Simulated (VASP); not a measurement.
# HgTe (Imm2) in VASP: single point with PBE

Aim: the single point of HgTe with PBE.

Everything below comes from runs of VASP 6.6.1. Logs are shortened: lines on timing, memory, paths and dates and some standing lists are left out, and cuts for length are marked.

### 1 The cell of the first run

Symmetry: Imm2, No. 44, orthorhombic system. Conventional cell: a = 4.692 Å, b = 4.712 Å, c = 6.635 Å, α = 90.00°, β = 90.00°, γ = 90.00°. Hg (site symmetry mm2) has 4 Te at 2.88 Å within 3.8 Å. Te (site symmetry mm2) has 4 Hg at 2.88 Å within 3.8 Å.

### 2 Single point, PBE

INCAR reads:

```
SYSTEM = HgTe
PREC = Accurate
ENCUT = 500
EDIFF = 1E-6
ISMEAR = 0
SIGMA = 0.1
LREAL = .FALSE.
LASPH = .TRUE.
NELM = 120
ALGO = Normal
ISIF = 2
LWAVE = .FALSE.
LCHARG = .FALSE.
GGA = PE
NBANDS = 26
GGA_COMPAT = .FALSE.
```

KPOINTS reads:

```
Automatic mesh
0
G
  10 6 10
  0 0 0
```

POSCAR reads:

```
HgTe
1.0
    4.6917011922      0.0000000000      0.0000000000
    0.0000000000      6.6350674566      0.0000000000
    0.0000000000      0.0000000000      4.7115167758
Hg Te
2 2
Direct
    0.0000000000      0.0003727093      0.0000000000
    0.5000000000      0.5003727093      0.5000000000
    0.0000000000      0.2496272907      0.5000000000
    0.5000000000      0.7496272907      0.0000000000
```

Potentials or basis: VASP PAW PBE potentials, release 64 (Hg, Te).

Command:

```console
$ cat potpaw_PBE.64/Hg/POTCAR potpaw_PBE.64/Te/POTCAR > POTCAR
$ mpirun -np 1 vasp_std > vasp.out
```

OUTCAR:

```text
SYSTEM = HgTe
   PREC = Accurate
   ENCUT = 500
   EDIFF = 1E-6
   ISMEAR = 0
   LREAL = .FALSE.
   LASPH = .TRUE.
   NELM = 120
   ISIF = 2
   GGA = PE

 ion  position               nearest neighbor table
   1  0.000  0.000  0.000-   4 2.88   4 2.88   3 2.88   3 2.88
   2  0.500  0.500  0.500-   3 2.88   3 2.88   4 2.88   4 2.88
   3  0.000  0.250  0.500-   2 2.88   2 2.88   1 2.88   1 2.88
   4  0.500  0.750  0.000-   1 2.88   1 2.88   2 2.88   2 2.88

  LATTYP: Found a simple orthorhombic cell.
 ALAT       =     4.6917011922
 B/A-ratio  =     1.0042235391
 C/A-ratio  =     1.4142135624

  Lattice vectors:

 A1 = (  -4.6917011922,   0.0000000000,   0.0000000000)
 A2 = (   0.0000000000,   0.0000000000,   4.7115167758)
 A3 = (   0.0000000000,   6.6350674566,   0.0000000000)

Analysis of symmetry for initial positions (statically):
=====================================================================
 Subroutine PRICEL returns following result:

  LATTYP: Found a body centered orthorhombic cell.
 ALAT       =     4.6917011922
 B/A-ratio  =     1.0042235391
 C/A-ratio  =     1.4142135624

  Lattice vectors:

 A1 = (   2.3458505961,   3.3175337283,   2.3557583879)
 A2 = (  -2.3458505961,   3.3175337283,  -2.3557583879)
 A3 = (  -2.3458505961,  -3.3175337283,   2.3557583879)

   2 primitive cells build up your supercell.

 Routine SETGRP: Setting up the symmetry group for a
 simple orthorhombic supercell.

 Subroutine GETGRP returns: Found  4 space group operations
 (whereof  4 operations were pure point group operations)
 out of a pool of  8 trial point group operations.

The static configuration has the point symmetry C_2v.

Analysis of symmetry for dynamics (positions and initial velocities):
=====================================================================
 Subroutine PRICEL returns following result:

  LATTYP: Found a body centered orthorhombic cell.
 ALAT       =     4.6917011922
 B/A-ratio  =     1.0042235391
 C/A-ratio  =     1.4142135624

  Lattice vectors:

 A1 = (   2.3458505961,   3.3175337283,   2.3557583879)
 A2 = (  -2.3458505961,   3.3175337283,  -2.3557583879)
[... 103 lines left out ...]
   ISTART =      0    job   : 0-new  1-cont  2-samecut
   ICHARG =      2    charge: 1-file 2-atom 10-const
   ISPIN  =      1    spin polarized calculation?
   LNONCOLLINEAR =      F non collinear calculations
   LSORBIT =      F    spin-orbit coupling
   LASPH  =      T    aspherical Exc in radial PAW
   ENCUT  =  500.0 eV  36.75 Ry    6.06 a.u.   8.55 12.10  8.59*2*pi/ulx,y,z
   NELM   =    120;   NELMIN=  2; NELMDL= -5     # of ELM steps
   EDIFF  = 0.1E-05   stopping-criterion for ELM
   LREAL  =      F    real-space projection
   EDIFFG = 0.1E-04   stopping-criterion for IOM
   NSW    =      0    number of steps for IOM
   IBRION =     -1    ionic relax: 0-MD 1-quasi-New 2-CG
   NFREE  =      0    steps in history (QN), initial steepest desc. (CG)
   ISIF   =      2    stress and relaxation
   ISYM   =      2    0-nonsym 1-usesym 2-fastsym
   POTIM  = 0.5000    time-step for ionic-motion
   TEBEG  =    0.0;   TEEND  =   0.0 temperature during run
   PSTRESS=    0.0 pullay stress
   NELECT =      36.0000    total number of electrons
   NUPDOWN=      -1.0000    fix difference up-down
   EMIN   =  10.00;   EMAX   =-10.00  energy-range for DOS
   EFERMI =   0.00;   METHOD = LEGACY
   ISMEAR =     0;   SIGMA  =   0.10  broadening in eV -4-tet -1-fermi 0-gaus
   EFERMI_NEDOS =   21; number of points for ismear=-14 and -15
   IALGO  =     38    algorithm
   IMIX   =      4    mixing-type and parameters
     AMIX     =   0.40;   BMIX     =  1.00
     AMIX_MAG =   1.60;   BMIX_MAG =  1.00
  volume/ion in A,a.u.               =      36.67       247.44
  Fermi-wavevector in a.u.,A,eV,Ry     =   1.025015  1.936997 14.295037  1.050656
  Thomas-Fermi vector in A             =   2.158833
   LORBIT       =      0    0 simple, 1 ext, 2 COOP (PROOUT), +10 PAW based schemes
   GGA     = PE    functional components
   LHFCALC =     F    Hartree Fock is set to
   AEXX    =    0.0000 exact exchange contribution
   IVDW    =     0    specifies the selected vdW correction
   LEPSILON=     F    determine dielectric tensor
   LRPA    =     F    only Hartree local field effects (RPA)
 non-spin polarized calculation
 Gauss-broadening in eV      SIGMA  =   0.10
  energy-cutoff  :      500.00
  volume of cell :      146.67
 maximum number of plane-waves:      3752
 NGX is ok and might be reduce to    36

 number of electron      35.9999988 magnetization

 Free energy of the ion-electron system (eV)
  ---------------------------------------------------
  ext. energy  EPLUGINS =         0.00000000
  ---------------------------------------------------
  free energy    TOTEN  =        -7.30343112 eV

  energy without entropy =       -7.30303664  energy(sigma->0) =       -7.30323388

 E-fermi :   2.3240     XC(G=0):  -8.3708

 val. band max:        2.2676770337   @ k =   0.0000   0.0000   0.0000
 cond. band min:       2.6420250941   @ k =   0.0000   0.0000   0.1000
 fundamental gap:      0.3743480604
 Fermi energy:         2.3240096862

 k-point     1 :       0.0000    0.0000    0.0000
  band No.  band energies     occupation
      1      -9.1696      2.00000
      2      -8.5305      2.00000
      3      -4.6447      2.00000
      4      -4.6436      2.00000
      5      -4.6434      2.00000
      6      -4.4623      2.00000
[... 685 lines left out ...]
     25       9.0731      0.00000
     26       9.0731      0.00000

 [... further k-points ...]

------------------------ aborting loop because EDIFF is reached ----------------------------------------

  FORCE on cell =-STRESS in cart. coord.  units (eV):
  Direction    XX          YY          ZZ          XY          YZ          ZX
  --------------------------------------------------------------------------------------
  -------------------------------------------------------------------------------------
  Total        0.2019502      0.1506587      0.0452420      0.0000000      0.0000000      0.0000000
  in kB        2.2060653      1.6457674      0.4942147      0.0000000      0.0000000      0.0000000
  external PRESSURE =       1.4486825 kB  Pullay stress =       0.0000000 kB

 VOLUME and BASIS-vectors are now :
 -----------------------------------------------------------------------------
  energy-cutoff  :      500.00
  volume of cell :      146.67
      direct lattice vectors                 reciprocal lattice vectors
     4.691701192  0.000000000  0.000000000     0.213142304  0.000000000  0.000000000
     0.000000000  6.635067457  0.000000000     0.000000000  0.150714368  0.000000000
     0.000000000  0.000000000  4.711516776     0.000000000  0.000000000  0.212245875

 POSITION                                       TOTAL-FORCE (eV/Angst)
 -----------------------------------------------------------------------------------
      0.00000      0.00247      0.00000         0.000000      0.001683      0.000000
      2.34585      3.32001      2.35576         0.000000      0.001683      0.000000
      0.00000      1.65629      2.35576         0.000000     -0.001683     -0.000000
      2.34585      4.97383      0.00000         0.000000     -0.001683     -0.000000
 -----------------------------------------------------------------------------------
    total drift:                                0.000000      0.000168      0.000000

  FREE ENERGIE OF THE ION-ELECTRON SYSTEM (eV)
  ---------------------------------------------------
  free  energy   TOTEN  =        -7.3034311248 eV

  energy  without entropy=       -7.3030366358  energy(sigma->0) =       -7.30323388
```

stdout:

```text
POSCAR found type information on POSCAR HgTe
 POSCAR found :  2 types and       4 ions
 scaLAPACK will be used
 LDA part: xc-table for (Slater+PW92), standard interpolation
 POSCAR, INCAR and KPOINTS ok, starting setup
 FFT: planning ... GRIDC
 FFT: planning ... GRID_SOFT
 FFT: planning ... GRID
 WAVECAR not read
 entering main loop
```

Run time: 7.3 min. Hardware: 1 thread of Oxide Virtual Turin-like, shared host; peak memory 0.53 GiB.

Results:

| Quantity | Value |
| --- | --- |
| Free energy | -7.3034 eV |
| Pressure | 0.1 GPa |
| Band gap on the k mesh | zero (filled and empty bands touch) |

Caveat: semilocal functionals underestimate gaps, and a narrow one can read as zero; spin-orbit coupling is left out, which moves the levels of the heavy elements.

The gap in the log of VASP goes by the Fermi energy; the results here count the filled bands.